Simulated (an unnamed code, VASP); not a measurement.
## One calculation of SrTiO3, two programs

File POSCAR:

```
SrTiO3
1.0
    3.8287144715      0.0000000000      0.0000000000
    0.0000000000      3.8287144715      0.0000000000
    0.0000000000      0.0000000000      3.9579665992
Sr Ti O
1 1 3
Direct
    0.0000000000      0.0000000000      0.0000000000
    0.5000000000      0.5000000000      0.5000000000
    0.5000000000      0.5000000000      0.0000000000
    0.5000000000      0.0000000000      0.5000000000
    0.0000000000      0.5000000000      0.5000000000
```

INCAR.step1

```
SYSTEM = SrTiO3
PREC = Accurate
ENCUT = 520
EDIFF = 1E-5
ISMEAR = 0
SIGMA = 0.01
LREAL = .FALSE.
LASPH = .TRUE.
NELM = 80
ALGO = Normal
ISIF = 2
LWAVE = .TRUE.
LCHARG = .FALSE.
GGA = PE
NBANDS = 28
KPAR = 4
```

File INCAR.step2:

```
SYSTEM = SrTiO3
PREC = Accurate
ENCUT = 520
EDIFF = 1E-6
ISMEAR = 0
SIGMA = 0.01
LREAL = .FALSE.
LASPH = .TRUE.
NELM = 80
ALGO = Normal
ISIF = 2
LWAVE = .FALSE.
LCHARG = .FALSE.
GGA = PE
LHFCALC = .TRUE.
HFSCREEN = 0.2079
PRECFOCK = Fast
ISTART = 1
NBANDS = 28
KPAR = 4
```

Contents of KPOINTS:

```
regular mesh
0
G
  4 4 4
  0 0 0
```

Input for the unnamed code:

```yaml
crystal:
  lattice:
    - [3.8287144715, 0.0, 0.0]
    - [0.0, 3.8287144715, 0.0]
    - [0.0, 0.0, 3.9579665992]
  atoms:
    - { symbol: Sr, position: [0.0, 0.0, 0.0] }
    - { symbol: Ti, position: [0.5, 0.5, 0.5] }
    - { symbol: O, position: [0.5, 0.5, 0.0] }
    - { symbol: O, position: [0.5, 0.0, 0.5] }
    - { symbol: O, position: [0.0, 0.5, 0.5] }
kpoints:
  mp_grid: { grid: [4, 4, 4] }
  band_path:
    path: [[0.0, 0.0, 0.0], [0.0, 0.5, 0.0], [0.5, 0.5, 0.0], [0.5, 0.5, 0.5]]
    npoints: 1
hamiltonian:
  xc: hse06
scf:
  occupations: { method: fixed }
  n_extra_bands: 5
output:
  forces: true
  stress: true
  eigenvalues: true
```

Change from the starting cell: epitaxial_xy strain -2.0%.

Alike in both runs: task single point; functional HSE06; k mesh 4 × 4 × 4; no spin polarisation.

|  | VASP | unnamed code |
| --- | --- | --- |
| version | VASP 6.6.1 | unnamed code |
| potentials or method | VASP PAW PBE potentials, release 64 (Sr_sv, Ti_sv, O) | plane waves, PAW |
| plane-wave cutoff (eV) | 520 | 420 |
| occupations | gaussian, width 0.01 eV | fixed |
| valence electrons in the cell | 40 | 40 |

The unnamed code gave:

```
gap on the k mesh at the Fermi level (eV)                     : 3.33
pressure (GPa)                                                : 4.0
traceless stress, the component that is largest in VASP (GPa) : -5.62
```

Task: Estimate VASP's values.

Result: gap on the k mesh at the Fermi level (eV): 3.29; pressure (GPa): 4.7; traceless stress, the component that is largest in VASP (GPa): -5.70.

The unnamed code's warnings: stress exchange threshold loose, stress scf threshold loose.

Run times:

- unnamed code: 26 s of wall time on 1 NVIDIA H100 GPU, with 2 threads of an AMD EPYC 7R13 (Zen 3).

Each time is that of a single run on a host shared with other jobs, which can slow it. A run may also have computed things that aren't shown. The unnamed code was a development build.
